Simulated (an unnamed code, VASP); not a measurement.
**One calculation of Sr, two programs**

File POSCAR:

```
Sr
1.0
   -2.3886250000      2.3886250000      2.4977500000
    2.3886250000     -2.3886250000      2.4977500000
    2.3886250000      2.3886250000     -2.4977500000
Sr
1
Direct
    0.0000000000      0.0000000000      0.0000000000
```

INCAR.step1

```
PREC = Accurate ; ENCUT = 520
ISMEAR = 0 ; SIGMA = 0.15
LREAL = F ; LASPH = T
NELM = 100 ; NBANDS = 11
GGA = PE ; ALGO = Normal
EDIFF = 1E-4 ; LWAVE = T
LCHARG = F
```

Contents of INCAR.step2:

```
PREC = Accurate ; ENCUT = 520
EDIFF = 1E-6 ; ISMEAR = 0
SIGMA = 0.15 ; LREAL = F
LASPH = T ; NELM = 100
ALGO = Normal ; ISIF = 2
LWAVE = F ; LCHARG = F
METAGGA = R2SCAN ; LMIXTAU = T
NBANDS = 11 ; ISTART = 1
```

The input KPOINTS:

```
regular mesh
0
Gamma
  14 14 14
```

Input for the unnamed code:

```yaml
crystal:
  lattice:
    - [-2.388625, 2.388625, 2.49775]
    - [2.388625, -2.388625, 2.49775]
    - [2.388625, 2.388625, -2.49775]
  atoms:
    - { symbol: Sr, position: [0.0, 0.0, 0.0] }
basis:
  ecutwfc: 500
kpoints:
  mp_grid: { grid: [14, 14, 14] }
hamiltonian:
  xc: r2scan
scf:
  occupations: { method: gaussian, width: 0.15 }
output:
  forces: true
  stress: true
  eigenvalues: true
```

Change from the starting cell: strain -0.015 along x and y, +0.030 along z, atoms carried along.

Alike in both runs: task single point; functional r2SCAN; k mesh 14 × 14 × 14; occupations gaussian, width 0.15 eV; no spin polarisation.

|  | VASP | unnamed code |
| --- | --- | --- |
| version | VASP 6.6.1 | unnamed code |
| potentials or method | VASP PAW PBE potentials, release 64 (Sr_sv) | scalar-relativistic, plane waves, PAW |
| plane-wave cutoff (eV) | 520 | 500 |
| valence electrons in the cell | 10 | 10 |

```csv
,VASP,unnamed code,unnamed code less VASP
gap on the k mesh at the Fermi level (eV),none,none,-
pressure (GPa),-0.2,-0.2,-0.01
```

VASP's potentials were made for PBE, not for r2SCAN. A gap of «none» marks a metal or a gap that the smearing closes.

Time and hardware:

|  | unnamed code | VASP |
| --- | --- | --- |
| wall time | 20 s | not given |
| run on | 1 thread | 1 core |
| processor | Arm Neoverse V1 | Intel Xeon 6975P-C (Granite Rapids) |
| launch command | `dft run input.yaml --threads 1 --pin off --max-ram 2560MiB --backend cpu --events-out ev --progress --plain --runs-dir out` | `mpirun -np 1 vasp_std > vasp.out` |

Each run was timed once on a host shared with other jobs, which can slow it. A time includes anything else that the run computed. The unnamed code was a development build. These times show the scale of the cost.
